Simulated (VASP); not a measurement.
LiSi16C16 (a cell with a defect), 33 atoms in the cell. The cell holds a defect, 33 atoms: a = 6.188 Å, b = 6.188 Å, c = 10.129 Å, α = 90.00°, β = 90.00°, γ = 120.00°. 

- Program: VASP 6.6.1
- Task: relaxation of the atoms
- Functional: PBE
- Potentials or basis: VASP PAW PBE potentials, release 64 (Si, C, Li_sv)
- Cutoff: 650 eV
- k mesh: 1 × 1 × 1
- Occupations: fermi-dirac, width 0.01 eV
- Spin: no spin polarisation
- Dipole correction: no
- Charge: 1
- Further INCAR settings: LREAL = Auto; ALGO = Normal; EDIFF = 1e-07; IBRION = 2; EDIFFG = -0.02; NSW = 90; NELECT = 130.0

Potentials or basis: VASP PAW PBE potentials, release 64 (Si, C, Li_sv).

Run with:

```sh
$ cat potpaw_PBE.64/Si/POTCAR potpaw_PBE.64/C/POTCAR potpaw_PBE.64/Li_sv/POTCAR > POTCAR
$ mpirun -np 1 vasp_gam > vasp.out
```

Hardware: 1 thread of Intel(R) Xeon(R) Platinum 8259CL CPU @ 2.50GHz (Skylake/Cascade Lake) (shared host).

Task: How long does it take, and how much memory?

Result: Run time: 14 min on 1 thread of Intel(R) Xeon(R) Platinum 8259CL CPU @ 2.50GHz (Skylake/Cascade Lake), with other jobs on the host, peak memory 0.56 GiB. Counts: scf iterations 140, k points 1, ion steps 17.
